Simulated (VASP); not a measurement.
# Ni (P6_3/mmc) in VASP: single point with PBEsol

Aim: the single point of Ni with PBEsol.

Program: VASP 6.6.1. These are calculated values, not measurements. Logs are shortened: lines on timing, memory, paths and dates and some standing lists are left out, and cuts for length are marked.

### 1 The cell of the first run

Symmetry: P6_3/mmc, No. 194, hexagonal system. Conventional cell: a = 2.448 Å, b = 2.448 Å, c = 4.014 Å, α = 90.00°, β = 90.00°, γ = 120.00°. Within 3.2 Å of Ni (site symmetry -6m2) lie 12 Ni at 2.45 Å.

This isn't the form of Ni at room conditions, which is fcc.

### 2 Single point, PBEsol, collinear spin, ferromagnetic start

Input file INCAR:

```
SYSTEM = Ni
PREC     = Accurate       ! precision mode
ENCUT    = 520            ! plane-wave cutoff, eV
EDIFF    = 1E-6           ! SCF threshold, eV
ISMEAR   = -1             ! smearing method
SIGMA    = 0.05           ! smearing width, eV
LREAL    = .False.        ! projectors in reciprocal space
LASPH    = .True.         ! aspherical terms in the spheres
NELM     = 150            ! most SCF steps
ALGO     = Normal         ! electronic algorithm
ISIF     = 2              ! what is computed and relaxed
LWAVE    = .False.        ! write WAVECAR
LCHARG   = .False.        ! write CHGCAR
ISPIN    = 2              ! spin polarisation
MAGMOM   = 0.663 0.663    ! initial moments
LORBIT   = 11             ! projections on sites
LMAXMIX  = 4              ! l up to which the mixer works
GGA      = PS             ! functional
NBANDS   = 21             ! bands
```

Input file KPOINTS:

```
Automatic mesh
0
Gamma
  24 24 13
  0 0 0
```

Input file POSCAR:

```
Ni
1.0
    2.4475504510      0.0000000000      0.0000000000
   -1.2237752255      2.1196408676      0.0000000000
    0.0000000000      0.0000000000      4.0143868579
Ni
2
Direct
    0.3333333333      0.6666666667      0.2500000000
    0.6666666667      0.3333333333      0.7500000000
```

Potentials or basis: VASP PAW PBE potentials, release 64 (Ni).

Command:

```sh
> cat potpaw_PBE.64/Ni/POTCAR > POTCAR
> mpirun -np 1 vasp_std > vasp.out
```

OUTCAR:

```text
SYSTEM = Ni
   PREC = Accurate
   ENCUT = 520
   EDIFF = 1E-6
   ISMEAR = -1
   LREAL = .False.
   LASPH = .True.
   NELM = 150
   ISIF = 2
   ISPIN = 2
   LORBIT = 11
   GGA = PS

 ion  position               nearest neighbor table
   1  0.333  0.667  0.250-   2 2.45   2 2.45   2 2.45   2 2.45   2 2.45   2 2.45
   2  0.667  0.333  0.750-   1 2.45   1 2.45   1 2.45   1 2.45   1 2.45   1 2.45

  LATTYP: Found a hexagonal cell.
 ALAT       =     2.4475504510
 C/A-ratio  =     1.6401651113

  Lattice vectors:

 A1 = (   2.4475504510,   0.0000000000,   0.0000000000)
 A2 = (  -1.2237752255,   2.1196408676,   0.0000000000)
 A3 = (   0.0000000000,   0.0000000000,   4.0143868579)

Analysis of symmetry for initial positions (statically):
=====================================================================
 Subroutine PRICEL returns:
 Original cell was already a primitive cell.

 Routine SETGRP: Setting up the symmetry group for a
 hexagonal supercell.

 Subroutine GETGRP returns: Found 24 space group operations
 (whereof 12 operations were pure point group operations)
 out of a pool of 24 trial point group operations.

The static configuration has the point symmetry D_3d.
 The point group associated with its full space group is D_6h.

Analysis of symmetry for dynamics (positions and initial velocities):
=====================================================================
 Subroutine PRICEL returns:
 Original cell was already a primitive cell.

 Routine SETGRP: Setting up the symmetry group for a
 hexagonal supercell.

 Subroutine GETGRP returns: Found 24 space group operations
 (whereof 12 operations were pure point group operations)
 out of a pool of 24 trial point group operations.

The dynamic configuration has the point symmetry D_3d.
 The point group associated with its full space group is D_6h.

Analysis of structural, dynamic, and magnetic symmetry:
=====================================================================
 Subroutine PRICEL returns:
 Original cell was already a primitive cell.

 Routine SETGRP: Setting up the symmetry group for a
 hexagonal supercell.

 Subroutine GETGRP returns: Found 24 space group operations
 (whereof 12 operations were pure point group operations)
 out of a pool of 24 trial point group operations.

The overall configuration has the point symmetry D_3d.
 The point group associated with its full space group is D_6h.

 Subroutine INISYM returns: Found 24 space group operations
 (whereof 12 operations are pure point group operations),
 and found     1 'primitive' translations

----------------------------------------------------------------------------------------

                                     Primitive cell

  volume of cell :      20.8263

  direct lattice vectors                    reciprocal lattice vectors
     2.447550451  0.000000000  0.000000000     0.408571762  0.235889017  0.000000000
    -1.223775226  2.119640868  0.000000000     0.000000000  0.471778033  0.000000000
     0.000000000  0.000000000  4.014386858     0.000000000  0.000000000  0.249104044

  length of vectors
     2.447550451  2.447550451  4.014386858     0.471778033  0.471778033  0.249104044

  position of ions in fractional coordinates (direct lattice)
     0.333333333  0.666666667  0.250000000
     0.666666667  0.333333333  0.750000000

  ion indices of the primitive-cell ions
   primitive index   ion index
                 1           1
                 2           2

----------------------------------------------------------------------------------------

 KPOINTS: Automatic mesh

Automatic generation of k-mesh.
 Grid dimensions read from file:
 generate k-points for:   24   24   13

 Generating k-lattice:

  Cartesian coordinates                     Fractional coordinates (reciprocal lattice)
     0.017023823  0.009828709  0.000000000     0.041666667  0.000000000  0.000000000
     0.000000000  0.019657418  0.000000000     0.000000000  0.041666667  0.000000000
     0.000000000  0.000000000  0.019161850     0.000000000  0.000000000  0.076923077

  Length of vectors
     0.019657418  0.019657418  0.019161850

  Shift w.r.t. Gamma in fractional coordinates (k-lattice)
     0.000000000  0.000000000  0.000000000

 Subroutine IBZKPT returns following result:
 ===========================================

 Found    427 irreducible k-points:

 Following reciprocal coordinates:
            Coordinates               Weight
  0.000000  0.000000  0.000000      1.000000
  0.041667  0.000000  0.000000      6.000000
  0.083333 -0.000000  0.000000      6.000000
  0.125000 -0.000000  0.000000      6.000000
  0.166667 -0.000000  0.000000      6.000000
  0.208333 -0.000000  0.000000      6.000000
[... 16 lines left out ...]
  0.416667  0.041667  0.000000     12.000000
  0.458333  0.041667  0.000000     12.000000
 [... further k-points ...]
   k-points           NKPTS =    427   k-points in BZ     NKDIM =    427   number of bands    NBANDS=     21
   number of dos      NEDOS =    301   number of ions     NIONS =      2
   total plane-waves  NPLWV =   9720
   dimension x,y,z NGX =    18 NGY =   18 NGZ =   30
   dimension x,y,z NGXF=    36 NGYF=   36 NGZF=   60
   ions per type =               2
   NGX,Y,Z   is equivalent  to a cutoff of  12.23, 12.23, 12.42 a.u.
   NGXF,Y,Z  is equivalent  to a cutoff of  24.45, 24.45, 24.85 a.u.
 SYSTEM =  Ni
   PREC   = accura    normal or accurate (medium, high low for compatibility)
   ISTART =      0    job   : 0-new  1-cont  2-samecut
   ICHARG =      2    charge: 1-file 2-atom 10-const
   ISPIN  =      2    spin polarized calculation?
   LNONCOLLINEAR =      F non collinear calculations
   LSORBIT =      F    spin-orbit coupling
   LASPH  =      T    aspherical Exc in radial PAW
   ENCUT  =  520.0 eV  38.22 Ry    6.18 a.u.   4.55  4.55  7.46*2*pi/ulx,y,z
   NELM   =    150;   NELMIN=  2; NELMDL= -5     # of ELM steps
   EDIFF  = 0.1E-05   stopping-criterion for ELM
   LREAL  =      F    real-space projection
   EDIFFG = 0.1E-04   stopping-criterion for IOM
   NSW    =      0    number of steps for IOM
   IBRION =     -1    ionic relax: 0-MD 1-quasi-New 2-CG
   NFREE  =      0    steps in history (QN), initial steepest desc. (CG)
   ISIF   =      2    stress and relaxation
   ISYM   =      2    0-nonsym 1-usesym 2-fastsym
   POTIM  = 0.5000    time-step for ionic-motion
   TEBEG  =    0.0;   TEEND  =   0.0 temperature during run
   PSTRESS=    0.0 pullay stress
   NELECT =      20.0000    total number of electrons
   NUPDOWN=      -1.0000    fix difference up-down
   EMIN   =  10.00;   EMAX   =-10.00  energy-range for DOS
   EFERMI =   0.00;   METHOD = LEGACY
   ISMEAR =    -1;   SIGMA  =   0.05  broadening in eV -4-tet -1-fermi 0-gaus
   EFERMI_NEDOS =   21; number of points for ismear=-14 and -15
   IALGO  =     38    algorithm
   IMIX   =      4    mixing-type and parameters
     AMIX     =   0.40;   BMIX     =  1.00
     AMIX_MAG =   1.60;   BMIX_MAG =  1.00
  volume/ion in A,a.u.               =      10.41        70.27
  Fermi-wavevector in a.u.,A,eV,Ry     =   1.615153  3.052197 35.493797  2.608721
  Thomas-Fermi vector in A             =   2.709947
   LORBIT       =     11    0 simple, 1 ext, 2 COOP (PROOUT), +10 PAW based schemes
   GGA     = PS    functional components
   LHFCALC =     F    Hartree Fock is set to
   AEXX    =    0.0000 exact exchange contribution
   IVDW    =     0    specifies the selected vdW correction
   LEPSILON=     F    determine dielectric tensor
   LRPA    =     F    only Hartree local field effects (RPA)
 spin polarized calculation
  energy-cutoff  :      520.00
  volume of cell :       20.83
 maximum number of plane-waves:       574
   NGX =  9   NGY =  9   NGZ = 15

 number of electron      19.9999984 magnetization       1.2504960

 Free energy of the ion-electron system (eV)
  ---------------------------------------------------
  ext. energy  EPLUGINS =         0.00000000
  ---------------------------------------------------
  free energy    TOTEN  =       -12.23508905 eV

  energy without entropy =      -12.20090643  energy(sigma->0) =      -12.21799774

 E-fermi :   9.8470     XC(G=0): -13.6965

 val. band max:        9.8466623646   @ k =   0.0417   0.0000   0.0000
 cond. band min:       9.8478672575   @ k =   0.2500   0.1250   0.4615
 fundamental gap:      0.0012048930
 Fermi energy:         9.8469690422

 spin component 1

 k-point     1 :       0.0000    0.0000    0.0000
  band No.  band energies     occupation
      1       0.4490      1.00000
      2       4.7348      1.00000
      3       7.2918      1.00000
      4       7.3945      1.00000
      5       7.3945      1.00000
      6       7.6816      1.00000
[... 13 lines left out ...]
     20      36.4783      0.00000
     21      41.2505      0.00000
[... 529 lines left out ...]
 k-point    24 :       0.4583    0.0417    0.0000
  band No.  band energies     occupation
      1       5.1207      1.00000
      2       5.2829      1.00000
      3       5.5631      1.00000
      4       7.2245      1.00000
      5       7.3158      1.00000
      6       7.4223      1.00000
[... 13 lines left out ...]
     20      34.7166      0.00000
     21      38.5893      0.00000

 [... further k-points ...]

 spin component 2

 k-point     1 :       0.0000    0.0000    0.0000
  band No.  band energies     occupation
      1       0.4450      1.00000
      2       5.1266      1.00000
      3       7.9680      1.00000
      4       8.0507      1.00000
      5       8.0507      1.00000
      6       8.3567      1.00000
[... 13 lines left out ...]
     20      36.5817      0.00000
     21      41.3453      0.00000
[... 529 lines left out ...]
 k-point    24 :       0.4583    0.0417    0.0000
  band No.  band energies     occupation
      1       5.4706      1.00000
      2       5.7763      1.00000
      3       6.0381      1.00000
      4       7.5332      1.00000
      5       7.9410      1.00000
      6       7.9964      1.00000
[... 13 lines left out ...]
     20      34.8142      0.00000
     21      38.6551      0.00000

 [... further k-points ...]

------------------------ aborting loop because EDIFF is reached ----------------------------------------

  FORCE on cell =-STRESS in cart. coord.  units (eV):
  Direction    XX          YY          ZZ          XY          YZ          ZX
  --------------------------------------------------------------------------------------
  -------------------------------------------------------------------------------------
  Total       -0.0233231     -0.0233231     -0.0031880      0.0000000      0.0000000      0.0000000
  in kB       -1.7942497     -1.7942497     -0.2452539      0.0000000      0.0000000      0.0000000
  external PRESSURE =      -1.2779177 kB  Pullay stress =       0.0000000 kB

 VOLUME and BASIS-vectors are now :
 -----------------------------------------------------------------------------
  energy-cutoff  :      520.00
  volume of cell :       20.83
      direct lattice vectors                 reciprocal lattice vectors
     2.447550451  0.000000000  0.000000000     0.408571762  0.235889017  0.000000000
    -1.223775226  2.119640868  0.000000000     0.000000000  0.471778033  0.000000000
     0.000000000  0.000000000  4.014386858     0.000000000  0.000000000  0.249104044

 POSITION                                       TOTAL-FORCE (eV/Angst)
 -----------------------------------------------------------------------------------
     -0.00000      1.41309      1.00360        -0.000000      0.000000      0.000000
      1.22378      0.70655      3.01079         0.000000      0.000000      0.000000
 -----------------------------------------------------------------------------------
    total drift:                               -0.000000      0.000000     -0.000000

  FREE ENERGIE OF THE ION-ELECTRON SYSTEM (eV)
  ---------------------------------------------------
  free  energy   TOTEN  =       -12.2350890484 eV

  energy  without entropy=      -12.2009064316  energy(sigma->0) =      -12.21799774

 total charge

# of ion       s       p       d       tot
------------------------------------------
    1        0.519   0.543   8.334   9.396
    2        0.519   0.543   8.334   9.396
--------------------------------------------------
tot          1.037   1.086  16.669  18.792

 magnetization (x)

# of ion       s       p       d       tot
------------------------------------------
    1       -0.005  -0.023   0.659   0.631
    2       -0.005  -0.023   0.659   0.631
--------------------------------------------------
tot         -0.009  -0.047   1.318   1.262
```

It took 4.2 min on 1 thread of Intel Xeon Platinum 8259CL at 2.50GHz (Skylake/Cascade Lake), shared host; peak memory 0.34 GiB.

What came out:

| Item | Value |
| --- | --- |
| Free energy | -12.2351 eV |
| Pressure | -0.1 GPa |
| Net moment | 1.25 μB per cell |
| Site moments | Ni +0.63 μB |
| Valence electrons inside the program's atomic spheres | Ni 9.40 |

Caveat: the PAW data sets were made with another functional, which shifts forces and pressure a little.
